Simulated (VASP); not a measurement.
**HoO3: single point with PBE**

HoO3:

```
Ho O
1.0
     3.73984    0.00000    0.00000
    -1.86992    3.23880    0.00000
     0.00000    0.00000    4.49859
Ho O
1 3
Direct
  0.00000 0.00000 0.50000
  0.33333 0.66667 0.68250
  0.66667 0.33333 0.31750
  0.00000 0.00000 0.00000
```

The cell was generated, and may not be a known phase.

```yaml
Program: VASP 6.6.1
Task: single point
Functional: PBE
Potentials_or_basis: VASP PAW PBE potentials, release 64 (Ho_3, O), 4f in core
Cutoff: 600 eV
k_mesh: 6 × 6 × 4
Occupations: gaussian, width 0.1 eV
Spin: no spin polarisation
Dipole_correction: no
Further_INCAR_settings: ALGO = Normal; EDIFF = 1e-06; NBANDS = 22
```

```json
{
  "Pressure": "0.8 GPa",
  "Largest force": "0.054 eV/Å",
  "Band gap on the k mesh": "zero (an odd number of electrons rules out a gap without spin polarisation)"
}
```

Forces on the atoms (eV/Å):
```
Ho   0.000  0.000  0.000
O    0.000  0.000  0.054
O    0.000  0.000 -0.054
O    0.000  0.000  0.000
```

Stress tensor (GPa, compression positive):
```
0.58 0.00 0.00
0.00 0.58 0.00
0.00 0.00 1.31
```

Levels at points of the mesh, in eV from the Fermi level:
```tsv
k point	band 11	band 12	band 13	band 14	band 15	band 16
(0.00, 0.00, 0.00)	-1.24	-1.24	0.11	0.11	0.16	7.02
(0.50, 0.00, 0.00)	-1.56	-0.68	-0.35	-0.10	0.63	6.50
(0.00, 0.00, 0.50)	-0.95	-0.83	-0.83	-0.45	-0.45	7.86
(0.50, 0.00, 0.50)	-1.20	-0.85	-0.23	0.07	0.14	7.38
```

Run time: 27 s on 1 thread of Intel(R) Xeon(R) 6975P-C (Granite Rapids) (shared host), peak memory 0.2 GiB.

Caveat: spin-orbit coupling is left out, which moves the levels of the heavy elements; the 4f electrons are frozen in the core, so they carry no moment and show no levels; an odd number of electrons without spin polarisation forces a metal; a magnetic or distorted state may lie lower; the run has no spin polarisation. Spin polarisation is off, so any magnetic state and its effect on volume and gap are missing.
